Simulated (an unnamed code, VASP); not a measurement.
## Na: VASP beside the unnamed code

The input INCAR:

```
SYSTEM = Na
PREC = Accurate
ENCUT = 520
EDIFF = 1E-6
ISMEAR = -1
SIGMA = 0.05
LREAL = .False.
LASPH = .True.
NELM = 80
ALGO = Normal
ISIF = 2
LWAVE = .False.
LCHARG = .True.
LELF = .True.
LVHAR = .True.
NBANDS = 14
```

Contents of KPOINTS:

```
regular mesh
0
Gamma
  12 12 7
  0 0 0
```

Contents of POSCAR:

```
Na
1.0
    3.5250413223      0.0000000000      0.0000000000
   -1.7625206612      3.0527753345      0.0000000000
    0.0000000000      0.0000000000      5.7105669422
Na
2
Direct
    0.3333333333      0.6666666667      0.2500000000
    0.6666666667      0.3333333333      0.7500000000
```

Input for the unnamed code:

```yaml
crystal:
  lattice:
    - [3.5250413223, 0.0, 0.0]
    - [-1.7625206612, 3.0527753345, 0.0]
    - [0.0, 0.0, 5.7105669422]
  atoms:
    - { symbol: Na, position: [0.3333333333, 0.6666666667, 0.25] }
    - { symbol: Na, position: [0.6666666667, 0.3333333333, 0.75] }
kpoints:
  mp_grid: { grid: [12, 12, 7] }
scf:
  occupations: { method: fermi_dirac, width: 0.05 }
hamiltonian:
  xc: lda
  pseudopotentials: { kind: paw }
output:
  forces: true
  stress: true
  eigenvalues: true
  populations: true
```

Change from the starting cell: volume scaled by 0.92, PAW files.

Alike in both runs: task single point; functional LDA; k mesh 12 × 12 × 7; occupations fermi-dirac, width 0.05 eV; no spin polarisation.

|  | VASP | unnamed code |
| --- | --- | --- |
| version | VASP 6.6.1 | unnamed code |
| potentials or method | VASP PAW LDA potentials, release 64 (Na_pv) | PAW with the unnamed code's default frozen-core files, scalar-relativistic |
| plane-wave cutoff (eV) | 520 | 420 |
| valence electrons in the cell | 14 | 18 |

```csv
,VASP,unnamed code,unnamed code less VASP
pressure (GPa),0.9,0.9,-0.01
```

LDA's correlation is that of Perdew and Zunger in VASP and of Perdew and Wang (1992) in the unnamed code. VASP's potentials hold 14 valence electrons a cell and the unnamed code's 18, so a difference there can come from the potentials and not from the codes.

How long it took:

|  | VASP | unnamed code |
| --- | --- | --- |
| wall time | not given | 3.5 s |
| run on | 1 core | 1 thread |
| processor | Intel Xeon 6975P-C (Granite Rapids) | Arm Neoverse V2 |
| launch command | `mpirun -np 1 vasp_std > vasp.out` | `dft run input.yaml --threads 1 --pin off --max-ram 2048MiB --backend cpu --events-out ev --progress --plain --runs-dir out` |

Each time is that of a single run on a shared host, so it is rough. A time includes anything else that the run computed. The unnamed code was a development build.
